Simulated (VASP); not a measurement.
Write the native input for VASP 6.6.1 that does the following.

```
Task                   : single point
Functional             : PBE
Dispersion             : D3(BJ)
Potentials or basis    : VASP PAW PBE potentials, release 64 (Sc_sv, H)
Cutoff                 : 520 eV
k mesh                 : 3 × 2 × 3
Occupations            : fermi-dirac, width 0.1 eV
Spin                   : no spin polarisation
Dipole correction      : no
Further INCAR settings : ALGO = Normal; EDIFF = 1e-06; NBANDS = 78
```

The structure of Sc12H (a cell with a defect) lies in POSCAR:

```
Sc12H
1.0
    6.6200000000      0.0000000000      0.0000000000
   -4.9650000000      8.5996320000      0.0000000000
    0.0000000000      0.0000000000      5.2761400000
Sc H
12 1
Direct
    0.0203296831     -0.0194194356      0.0275011656
    0.1576225058      0.2427313169      0.4982998935
   -0.0024124807      0.3377702674     -0.0613327167
    0.1295635447      0.5441511916      0.5043270270
    0.0023063316      0.6633772236      0.0184794187
    0.2294689694      0.9139344567      0.5012755537
    0.5255833777      0.0043025097      0.0450897815
    0.6638375465      0.2242305252      0.4802563996
    0.4724505573      0.3202462617      0.0135515737
    0.6504183710      0.5643846155      0.4962339892
    0.4814402951      0.6627260329     -0.0269894279
    0.6672038709      0.8744792800      0.5015788057
    0.4256859258      0.1273194016      0.8305693177
```

These files were run (other wordings do the same):

INCAR

```
ALGO = Normal
EDIFF = 1E-6
ENCUT = 520
GGA = PE
ISIF = 2
ISMEAR = -1
IVDW = 12
LASPH = T
LCHARG = F
LREAL = F
LWAVE = F
NBANDS = 78
NELM = 80
PREC = Accurate
SIGMA = 0.1
```

KPOINTS

```
k-points
0
Gamma
  3 2 3
```

Potentials or basis: VASP PAW PBE potentials, release 64 (Sc_sv, H).

Run with:

```console
$ cat potpaw_PBE.64/Sc_sv/POTCAR potpaw_PBE.64/H/POTCAR > POTCAR
$ mpirun -np 1 vasp_std > vasp.out
```

Results of the run:

```yaml
Pressure: -2.1 GPa
Largest_force: 1.508 eV/Å
Band_gap_on_the_k_mesh: zero (an odd number of electrons rules out a gap without spin polarisation)
Dispersion_energy_per_atom: -0.363 eV
```

Caveat: the k points lie up to 0.40 Å⁻¹ apart, too coarse for converged energies and pressures of a metal; the atoms stand as in a frame of molecular dynamics.

It took 9 min on 1 thread of Intel(R) Xeon(R) Platinum 8375C CPU @ 2.90GHz (Ice Lake), on a shared host, peak memory 0.43 GiB.
